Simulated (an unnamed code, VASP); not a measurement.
**One calculation of Ta2N, two programs**

The input INCAR:

```
SYSTEM = Ta2N
PREC = Accurate
ENCUT = 520
EDIFF = 1E-7
ISMEAR = 0
SIGMA = 0.15
LREAL = .FALSE.
LASPH = .TRUE.
NELM = 60
ALGO = Normal
ISIF = 2
LWAVE = .FALSE.
LCHARG = .FALSE.
NBANDS = 20
```

The input KPOINTS:

```
regular mesh
0
G
  15 15 8
  0 0 0
```

POSCAR

```
Ta2N
1.0
    3.0618406011     -0.2143288420      0.0000000000
   -1.7165345226      2.7587961639      0.0000000000
    0.0000000000      0.0000000000      4.4520612878
Ta N
2 1
Direct
    0.6666666667      0.3333333333      0.7466885012
    0.3333333333      0.6666666667      0.2533114988
    0.0000000000      0.0000000000      0.0000000000
```

Input for the unnamed code:

```yaml
crystal:
  lattice:
    - [3.0618406011, -0.214328842, 0.0]
    - [-1.7165345226, 2.7587961639, 0.0]
    - [0.0, 0.0, 4.4520612878]
  atoms:
    - { symbol: Ta, position: [0.6666666667, 0.3333333333, 0.7466885012] }
    - { symbol: Ta, position: [0.3333333333, 0.6666666667, 0.2533114988] }
    - { symbol: "N", position: [0.0, 0.0, 0.0] }
basis:
  ecutwfc: 520.0
kpoints:
  mp_grid: { grid: [15, 15, 8] }
hamiltonian:
  xc: lda
  pseudopotentials: { kind: paw, paw: { folder: soft_1 } }
scf:
  occupations: { method: gaussian, width: 0.15 }
output:
  forces: true
  stress: true
  eigenvalues: true
```

Change from the starting cell: engineering shear strain xy -0.1400, normal strain along z -0.0700.

Alike in both runs: task single point; functional LDA; k mesh 15 × 15 × 8; occupations gaussian, width 0.15 eV; no spin polarisation.

|  | VASP | unnamed code |
| --- | --- | --- |
| version | VASP 6.6.1 | unnamed code |
| potentials or method | VASP PAW LDA potentials, release 64 (Ta_pv, N) | scalar-relativistic, plane waves, PAW |
| plane-wave cutoff (eV) | 520 | 520 |
| valence electrons in the cell | 27 | 31 |

```tsv
	VASP	unnamed code	unnamed code less VASP
gap on the k mesh at the Fermi level (eV)	none	none	-
pressure (GPa)	35.8	33.7	-2.16
traceless stress, the component that is largest in VASP (GPa)	28.32	28.05	-0.272
rms of the force components (eV/Å)	0.254	0.221	-0.0323
```

The unnamed code warns that its potentials were made for another functional, while VASP's fit it. LDA's correlation is that of Perdew and Zunger in VASP and of Perdew and Wang (1992) in the unnamed code. Atom by atom the forces differ by 0.033 eV/Å (rms over components). A gap of «none» marks a metal or a gap that the smearing closes. Both programs put the cell under a high pressure, so it lies far from rest at this level. VASP's potentials hold 27 valence electrons a cell and the unnamed code's 31, so a difference there can come from the potentials and not from the codes.

Spin-orbit coupling is off throughout.

Time and hardware:

- unnamed code: 37 s of wall time on 2 threads of an Arm Neoverse N1, started by `dft run input.yaml --threads 2 --pin off --max-ram 4096MiB --backend cpu --events-out ev --progress --plain --runs-dir out`.

Each run was timed once on a host shared with other jobs, which can slow it. A run may also have computed things that aren't shown. The unnamed code was a development build. These times show the scale of the cost.
